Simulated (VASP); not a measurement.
A run of VASP 6.6.1 is set up as follows.

File INCAR:

```
ALGO = Normal
EDIFF = 1E-7
ENCUT = 520
GGA = PE
ISIF = 2
ISMEAR = 0
LASPH = True
LCHARG = False
LREAL = Auto
LWAVE = False
NBANDS = 126
NELM = 60
PREC = Accurate
SIGMA = 0.05
```

The input KPOINTS:

```
k-points
0
Gamma
  2 2 2
```

The input POSCAR:

```
C
1.0
    3.7050000000     -2.1390830000     -6.7900000000
    3.7050000000     -2.1390830000      6.7900000000
   -7.4100000000     -4.2781650000      0.0000000000
C
48
Direct
    0.0000000000      0.0000000000      0.0000000000
    0.5000000000      0.5000000000      0.0000000000
    0.6666670000      0.6666660000      0.8333330000
    0.1666670000      0.1666660000      0.8333330000
    0.3333330000      0.3333340000      0.6666670000
    0.8333330000      0.8333340000      0.6666670000
    0.0000000000      0.0000000000      0.5000000000
    0.5000000000      0.5000000000      0.5000000000
    0.6666670000      0.6666660000      0.3333330000
    0.1666670000      0.1666660000      0.3333330000
    0.3333330000      0.3333340000      0.1666670000
    0.8333330000      0.8333340000      0.1666670000
    0.7500000000      0.2500000000      0.0000000000
    0.2500000000      0.7500000000      0.0000000000
    0.4166670000      0.9166660000      0.8333330000
    0.9166670000      0.4166660000      0.8333330000
    0.0833330000      0.5833340000      0.6666670000
    0.5833330000      0.0833340000      0.6666670000
    0.7500000000      0.2500000000      0.5000000000
    0.2500000000      0.7500000000      0.5000000000
    0.4166670000      0.9166660000      0.3333330000
    0.9166670000      0.4166660000      0.3333330000
    0.0833330000      0.5833340000      0.1666670000
    0.5833330000      0.0833340000      0.1666670000
    0.1641670000      0.1691670000      0.0000000000
    0.6641670000      0.6691670000      0.0000000000
    0.8308340000      0.8358330000      0.8333330000
    0.3308340000      0.3358330000      0.8333330000
    0.4975000000      0.5025010000      0.6666670000
    0.9975000000      0.0025010000      0.6666670000
    0.1641670000      0.1691670000      0.5000000000
    0.6641670000      0.6691670000      0.5000000000
    0.8308340000      0.8358330000      0.3333330000
    0.3308340000      0.3358330000      0.3333330000
    0.4975000000      0.5025010000      0.1666670000
    0.9975000000      0.0025010000      0.1666670000
    0.5808330000      0.0858330000      0.0000000000
    0.0808330000      0.5858330000      0.0000000000
    0.2475000000      0.7524990000      0.8333330000
    0.7475000000      0.2524990000      0.8333330000
    0.9141660000      0.4191670000      0.6666670000
    0.4141660000      0.9191670000      0.6666670000
    0.5808330000      0.0858330000      0.5000000000
    0.0808330000      0.5858330000      0.5000000000
    0.2475000000      0.7524990000      0.3333330000
    0.7475000000      0.2524990000      0.3333330000
    0.9141660000      0.4191670000      0.1666670000
    0.4141660000      0.9191670000      0.1666670000
```

Potentials or basis: VASP PAW PBE potentials, release 64 (C).

Run with:

```console
$ cat potpaw_PBE.64/C/POTCAR > POTCAR
$ mpirun -np 1 vasp_std > vasp.out
```

Question: What does it give for the largest force?

Answer: 0.564 eV/Å.

Question: Predict the band gap on the k mesh.

Answer: Zero (bands 96 and 97 overlap by 0.01 eV).

Stress tensor (GPa, compression positive):
```
-0.64 -0.03  0.00
-0.03 -0.68  0.00
 0.00  0.00  2.14
```

Caveat: the k points lie up to 0.48 Å⁻¹ apart; this functional lacks dispersion, which binds layers or chains, so the pressure and a relaxed spacing across them are unreliable.

Timing: the PBE single point behind this (48 atoms in its input) took 7.7 min of wall time on one MPI rank of Intel Xeon 8481C. The host was shared, so the time is rough.
